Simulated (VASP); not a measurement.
# SiBBr: single point with PBE

Crystal: SiBBr.

```
Si B Br
1.0
     3.17127    0.00000    0.00000
     0.00000    3.17127    0.00000
     0.00000    0.00000    4.93243
Si B Br
1 1 1
Cartesian
  0.0000 0.0000 0.0000
  1.5856 1.5856 0.0000
  1.5856 1.5856 2.4662
```

The cell was generated, and may not be a known phase.

```
Program                : VASP 6.6.1
Task                   : single point
Functional             : PBE
Potentials or basis    : VASP PAW PBE potentials, release 64 (Si, B, Br)
Cutoff                 : 500 eV
k mesh                 : 4 × 4 × 6
Occupations            : gaussian, width 0.1 eV
Spin                   : no spin polarisation
Dipole correction      : no
Further INCAR settings : ALGO = Normal; EDIFF = 1e-06; NBANDS = 14
```

```yaml
Pressure: 0.1 GPa
Band_gap_on_the_k_mesh: zero (bands 7 and 8 overlap by 4.54 eV)
```

Levels at points of the mesh, in eV from the Fermi level:
| k point | band 4 | band 5 | band 6 | band 7 | band 8 | band 9 | band 10 | band 11 |
| --- | --- | --- | --- | --- | --- | --- | --- | --- |
| (0.00, 0.00, 0.00) | -2.14 | -2.14 | 0.37 | 0.37 | 1.51 | 2.41 | 4.67 | 6.58 |
| (0.50, 0.00, 0.00) | -5.62 | -4.54 | -1.09 | -0.56 | 1.96 | 3.97 | 4.90 | 5.63 |
| (0.50, 0.50, 0.00) | -5.12 | -4.68 | -4.59 | -3.13 | -3.13 | 1.80 | 4.30 | 4.30 |
| (0.00, 0.00, 0.50) | -2.06 | -1.37 | -1.37 | -0.84 | -0.84 | 2.51 | 3.57 | 5.20 |
| (0.50, 0.00, 0.50) | -6.15 | -1.45 | -0.74 | 0.68 | 1.26 | 2.13 | 4.08 | 4.95 |
| (0.50, 0.50, 0.50) | -5.26 | -4.94 | -4.79 | -4.79 | 0.21 | 0.39 | 1.99 | 8.13 |

Run time: 11 s on 1 thread of Intel Xeon 8481C, with other jobs on the host, peak memory 0.16 GiB.

Caveat: the k points lie up to 0.50 Å⁻¹ apart, too coarse for converged energies and pressures of a metal.
